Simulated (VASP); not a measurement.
# KMg2Bi2 in VASP: single point with HSE06

Aim: the single point of KMg2Bi2 with HSE06.

All numbers are computed with VASP 6.6.1; they aren't measurements. Logs are shortened: lines on timing, memory, paths and dates and some standing lists are left out, and cuts for length are marked.

### Step 1. The cell of the first run

The typed cell holds 5 atoms: a = 4.886 Å, b = 4.886 Å, c = 8.264 Å, α = 90.00°, β = 90.00°, γ = 60.00°.

### Step 2. Single point, HSE06

POSCAR reads:

```
KMg2Bi2
1.0
    2.4430890000      4.2315510000      0.0000000000
   -2.4430890000      4.2315510000      0.0000000000
    0.0000000000      0.0000000000      8.2642760000
Bi Mg K
2 2 1
Direct
    0.3333000000      0.3334000000      0.2641000000
    0.6667000000      0.6666000000      0.7359000000
    0.3333000000      0.3334000000      0.6274000000
    0.6667000000      0.6666000000      0.3726000000
    0.0000000000      0.0000000000      0.0000000000
```

INCAR.step1 reads:

```
  ALGO = Normal
  EDIFF = 1E-5
  ENCUT = 520
  GGA = PE
  GGA_COMPAT = F
  ISIF = 2
  ISMEAR = -1
  LASPH = T
  LREAL = F
  LWAVE = T
  NBANDS = 30
  NELM = 120
  PREC = Accurate
  SIGMA = 0.0106
```

INCAR.step2 reads:

```
  ALGO = Normal
  EDIFF = 1E-6
  ENCUT = 520
  GGA = PE
  GGA_COMPAT = F
  HFSCREEN = 0.2079
  ISIF = 2
  ISMEAR = -1
  ISTART = 1
  LASPH = T
  LCHARG = T
  LELF = T
  LHFCALC = T
  LREAL = F
  LVHAR = T
  LWAVE = F
  NBANDS = 30
  NELM = 120
  PREC = Accurate
  PRECFOCK = Normal
  SIGMA = 0.0106
```

KPOINTS reads:

```
k-points
0
Gamma
  3 3 1
```

Potentials or basis: VASP PAW PBE potentials, release 64 (Bi_d, Mg, K_sv).

Command:

```bash
> cat potpaw_PBE.64/Bi_d/POTCAR potpaw_PBE.64/Mg/POTCAR potpaw_PBE.64/K_sv/POTCAR > POTCAR
> cp INCAR.step1 INCAR
> mpirun -np 1 vasp_std > vasp.out
> cp INCAR.step2 INCAR
> mpirun -np 1 vasp_std > vasp.out
```

OUTCAR:

```text
EDIFF = 1E-6
   ENCUT = 520
   GGA = PE
   HFSCREEN = 0.2079
   ISIF = 2
   ISMEAR = -1
   ISTART = 1
   LASPH = T
   LHFCALC = T
   LREAL = F
   NELM = 120
   PREC = Accurate
   PRECFOCK = Normal

 ion  position               nearest neighbor table
   1  0.333  0.333  0.264-   4 2.96   4 2.96   4 2.96   3 3.00   5 3.57   5 3.57   5 3.57
   2  0.667  0.667  0.736-   3 2.96   3 2.96   3 2.96   4 3.00   5 3.57   5 3.57   5 3.57
   3  0.333  0.333  0.627-   2 2.96   2 2.96   2 2.96   1 3.00   4 3.52   4 3.52   4 3.52
   4  0.667  0.667  0.373-   1 2.96   1 2.96   1 2.96   2 3.00   3 3.52   3 3.52   3 3.52
   5  0.000  0.000  0.000-   2 3.57   1 3.57   2 3.57   1 3.57   2 3.57   1 3.57

  LATTYP: Found a hexagonal cell.
 ALAT       =     4.8861751634
 C/A-ratio  =     1.6913589308

  Lattice vectors:

 A1 = (   2.4430890000,  -4.2315510000,   0.0000000000)
 A2 = (   2.4430890000,   4.2315510000,   0.0000000000)
 A3 = (   0.0000000000,   0.0000000000,   8.2642760000)

Analysis of symmetry for initial positions (statically):
=====================================================================
 Subroutine PRICEL returns:
 Original cell was already a primitive cell.

 Routine SETGRP: Setting up the symmetry group for a
 hexagonal supercell.

 Subroutine GETGRP returns: Found  4 space group operations
 (whereof  4 operations were pure point group operations)
 out of a pool of 24 trial point group operations.

The static configuration has the point symmetry C_2h.

Analysis of symmetry for dynamics (positions and initial velocities):
=====================================================================
 Subroutine PRICEL returns:
 Original cell was already a primitive cell.

 Routine SETGRP: Setting up the symmetry group for a
 hexagonal supercell.

 Subroutine GETGRP returns: Found  4 space group operations
 (whereof  4 operations were pure point group operations)
 out of a pool of 24 trial point group operations.

The dynamic configuration has the point symmetry C_2h.

 Subroutine INISYM returns: Found  4 space group operations
 (whereof  4 operations are pure point group operations),
 and found     1 'primitive' translations

----------------------------------------------------------------------------------------

                                     Primitive cell

  volume of cell :     170.8731

  direct lattice vectors                    reciprocal lattice vectors
     2.443089000  4.231551000  0.000000000     0.204658938  0.118159984  0.000000000
    -2.443089000  4.231551000  0.000000000    -0.204658938  0.118159984  0.000000000
     0.000000000  0.000000000  8.264276000     0.000000000  0.000000000  0.121002735

  length of vectors
     4.886175163  4.886175163  8.264276000     0.236319832  0.236319832  0.121002735

  position of ions in fractional coordinates (direct lattice)
     0.333300000  0.333400000  0.264100000
     0.666700000  0.666600000  0.735900000
     0.333300000  0.333400000  0.627400000
     0.666700000  0.666600000  0.372600000
     0.000000000  0.000000000  0.000000000

  ion indices of the primitive-cell ions
   primitive index   ion index
                 1           1
                 2           2
                 3           3
                 4           4
                 5           5

----------------------------------------------------------------------------------------

 KPOINTS: k-points

Automatic generation of k-mesh.
 Grid dimensions read from file:
 generate k-points for:    3    3    1

 Generating k-lattice:

  Cartesian coordinates                     Fractional coordinates (reciprocal lattice)
     0.068219646  0.039386661  0.000000000     0.333333333  0.000000000  0.000000000
    -0.068219646  0.039386661  0.000000000     0.000000000  0.333333333  0.000000000
     0.000000000  0.000000000  0.121002735     0.000000000  0.000000000  1.000000000

  Length of vectors
     0.078773277  0.078773277  0.121002735

  Shift w.r.t. Gamma in fractional coordinates (k-lattice)
     0.000000000  0.000000000  0.000000000

 Subroutine IBZKPT returns following result:
 ===========================================

 Found      4 irreducible k-points:

 Following reciprocal coordinates:
            Coordinates               Weight
  0.000000  0.000000  0.000000      1.000000
  0.333333 -0.000000  0.000000      4.000000
 -0.000000  0.333333  0.000000      2.000000
 -0.333333  0.333333  0.000000      2.000000
   k-points           NKPTS =      4   k-points in BZ     NKDIM =      9   number of bands    NBANDS=     30
   number of dos      NEDOS =    301   number of ions     NIONS =      5
   total plane-waves  NPLWV =  82944
   dimension x,y,z NGX =    36 NGY =   36 NGZ =   64
   dimension x,y,z NGXF=    72 NGYF=   72 NGZF=  128
   ions per type =               2   2   1
   NGX,Y,Z   is equivalent  to a cutoff of  12.25, 12.25, 12.87 a.u.
   NGXF,Y,Z  is equivalent  to a cutoff of  24.50, 24.50, 25.75 a.u.
 SYSTEM =  unknown system
   PREC   = accura    normal or accurate (medium, high low for compatibility)
   ISTART =      1    job   : 0-new  1-cont  2-samecut
   ICHARG =      0    charge: 1-file 2-atom 10-const
   ISPIN  =      1    spin polarized calculation?
   LNONCOLLINEAR =      F non collinear calculations
   LSORBIT =      F    spin-orbit coupling
   LASPH  =      T    aspherical Exc in radial PAW
   ENCUT  =  520.0 eV  38.22 Ry    6.18 a.u.   9.09  9.09 15.37*2*pi/ulx,y,z
   NELM   =    120;   NELMIN=  2; NELMDL=  0     # of ELM steps
   EDIFF  = 0.1E-05   stopping-criterion for ELM
   LREAL  =      F    real-space projection
   EDIFFG = 0.1E-04   stopping-criterion for IOM
   NSW    =      0    number of steps for IOM
   IBRION =     -1    ionic relax: 0-MD 1-quasi-New 2-CG
   NFREE  =      0    steps in history (QN), initial steepest desc. (CG)
   ISIF   =      2    stress and relaxation
   ISYM   =      3    0-nonsym 1-usesym 2-fastsym
   POTIM  = 0.5000    time-step for ionic-motion
   TEBEG  =    0.0;   TEEND  =   0.0 temperature during run
   PSTRESS=    0.0 pullay stress
   NELECT =      43.0000    total number of electrons
   NUPDOWN=      -1.0000    fix difference up-down
   EMIN   =  10.00;   EMAX   =-10.00  energy-range for DOS
   EFERMI =   0.00;   METHOD = LEGACY
   ISMEAR =    -1;   SIGMA  =   0.01  broadening in eV -4-tet -1-fermi 0-gaus
   EFERMI_NEDOS =   21; number of points for ismear=-14 and -15
   IALGO  =     38    algorithm
   IMIX   =      1    mixing-type and parameters
     AMIX     =   0.40;   BMIX     =  1.00
     AMIX_MAG =   1.60;   BMIX_MAG =  1.00
  volume/ion in A,a.u.               =      34.17       230.62
  Fermi-wavevector in a.u.,A,eV,Ry     =   1.033570  1.953163 14.534645  1.068266
  Thomas-Fermi vector in A             =   2.167823
   LORBIT       =      0    0 simple, 1 ext, 2 COOP (PROOUT), +10 PAW based schemes
   GGA     = PE    functional components
   LHFCALC =     T    Hartree Fock is set to
   PRECFOCK=normal    Normal, Fast or Accurate (Low or Medium for compatibility)
   ENCUT4O =  -1.0   cutoff for four orbital integrals eV
   NKREDX  =     1    reduce k-point grid by
   NKREDY  =     1    reduce k-point grid by
   NKREDZ  =     1    reduce k-point grid by
   AEXX    =    0.2500 exact exchange contribution
   HFSCREEN=    0.2079 screening length (either q_TF or 0.3 A-1)
   HFSCREENC=   0.2079 screening length for correlation (either q_TF or 0.3 A-1)
   ENCUTFOCK=  -1.0 apply spherical cutoff to Coloumb kernel
   IVDW    =     0    specifies the selected vdW correction
   LEPSILON=     F    determine dielectric tensor
   LRPA    =     F    only Hartree local field effects (RPA)
 non-spin polarized calculation
  energy-cutoff  :      520.00
  volume of cell :      170.87
 maximum number of plane-waves:      4618
  NGX = 28; NGY = 28; NGZ = 48

 number of electron      42.9999999 magnetization

 Free energy of the ion-electron system (eV)
  ---------------------------------------------------
  ext. energy  EPLUGINS =         0.00000000
  ---------------------------------------------------
  free energy    TOTEN  =       -15.01823255 eV

  energy without entropy =      -15.01196777  energy(sigma->0) =      -15.01510016

 E-fermi :   2.0191     XC(G=0):  -6.8614

 val. band max:        2.0136273572   @ k =   0.3333  -0.0000   0.0000
 cond. band min:       2.6258237836   @ k =   0.0000   0.0000   0.0000
 fundamental gap:      0.6121964265
 Fermi energy:         2.0190620441

 k-point     1 :       0.0000    0.0000    0.0000
  band No.  band energies     occupation
      1     -30.6750      2.00000
      2     -21.3294      2.00000
      3     -21.3287      2.00000
      4     -21.3241      2.00000
      5     -21.3236      2.00000
      6     -21.2889      2.00000
[... 22 lines left out ...]
     29       7.1419      0.00000
     30       8.0913      0.00000

 k-point     2 :       0.3333   -0.0000    0.0000
  band No.  band energies     occupation
      1     -30.6736      2.00000
      2     -21.3280      2.00000
      3     -21.3273      2.00000
      4     -21.3221      2.00000
      5     -21.3214      2.00000
      6     -21.2890      2.00000
[... 22 lines left out ...]
     29       8.8233      0.00000
     30       9.0621      0.00000

 k-point     3 :      -0.0000    0.3333    0.0000
  band No.  band energies     occupation
      1     -30.6736      2.00000
      2     -21.3285      2.00000
      3     -21.3275      2.00000
      4     -21.3201      2.00000
      5     -21.3192      2.00000
      6     -21.2890      2.00000
[... 22 lines left out ...]
     29       8.8183      0.00000
     30       9.0616      0.00000

 k-point     4 :      -0.3333    0.3333    0.0000
  band No.  band energies     occupation
      1     -30.6729      2.00000
      2     -21.3269      2.00000
      3     -21.3259      2.00000
      4     -21.3206      2.00000
      5     -21.3202      2.00000
      6     -21.2890      2.00000
[... 22 lines left out ...]
     29       8.7462      0.00000
     30       8.7553      0.00000

------------------------ aborting loop because EDIFF is reached ----------------------------------------

  FORCE on cell =-STRESS in cart. coord.  units (eV):
  Direction    XX          YY          ZZ          XY          YZ          ZX
  --------------------------------------------------------------------------------------
  -------------------------------------------------------------------------------------
  Total       -0.0671427      0.4730356     -2.0067169      0.4678084     -0.0700479      0.1213270
  in kB       -0.6295582      4.4353786    -18.8158138      4.3863665     -0.6567986      1.1376123
  external PRESSURE =      -5.0033311 kB  Pullay stress =       0.0000000 kB

 VOLUME and BASIS-vectors are now :
 -----------------------------------------------------------------------------
  energy-cutoff  :      520.00
  volume of cell :      170.87
      direct lattice vectors                 reciprocal lattice vectors
     2.443089000  4.231551000  0.000000000     0.204658938  0.118159984  0.000000000
    -2.443089000  4.231551000  0.000000000    -0.204658938  0.118159984  0.000000000
     0.000000000  0.000000000  8.264276000     0.000000000  0.000000000  0.121002735

 POSITION                                       TOTAL-FORCE (eV/Angst)
 -----------------------------------------------------------------------------------
     -0.00024      2.82118      2.18260        -0.031708      0.018307      0.017782
      0.00024      5.64193      6.08168         0.031708     -0.018307     -0.017782
     -0.00024      2.82118      5.18501        -0.047320      0.027320     -0.305456
      0.00024      5.64193      3.07927         0.047320     -0.027320      0.305456
      0.00000      0.00000      0.00000        -0.000000      0.000000      0.000000
 -----------------------------------------------------------------------------------
    total drift:                                0.000001     -0.000000     -0.000001

  FREE ENERGIE OF THE ION-ELECTRON SYSTEM (eV)
  ---------------------------------------------------
  free  energy   TOTEN  =       -15.0182325479 eV

  energy  without entropy=      -15.0119677682  energy(sigma->0) =      -15.01510016
```

It took 5.5 min on 1 thread of Intel Xeon Platinum 8559C (Emerald Rapids), shared host; peak memory 0.42 GiB.

Results:

```
Free energy            : -15.0182 eV
Pressure               : -0.5 GPa
Largest force          : 0.310 eV/Å
Band gap on the k mesh : zero (an odd number of electrons rules out a gap without spin polarisation)
```

Forces on the atoms (eV/Å):
```
Bi  -0.032  0.018  0.018
Bi   0.032 -0.018 -0.018
Mg  -0.047  0.027 -0.305
Mg   0.047 -0.027  0.305
K    0.000  0.000  0.000
```

Levels at points of the mesh, in eV from the Fermi level:
```
           k point  band 20  band 21  band 22  band 23  band 24  band 25
(0.00, 0.00, 0.00)     0.61     0.64     0.64     1.77     2.05     4.69
```

Caveat: the k points lie up to 0.76 Å⁻¹ apart, too coarse for converged energies and pressures of a metal; the PAW data sets were made with another functional, which shifts forces and pressure a little; spin-orbit coupling is left out, which moves the levels of the heavy elements.

The gap in the log of VASP goes by the Fermi energy; the results here count the filled bands.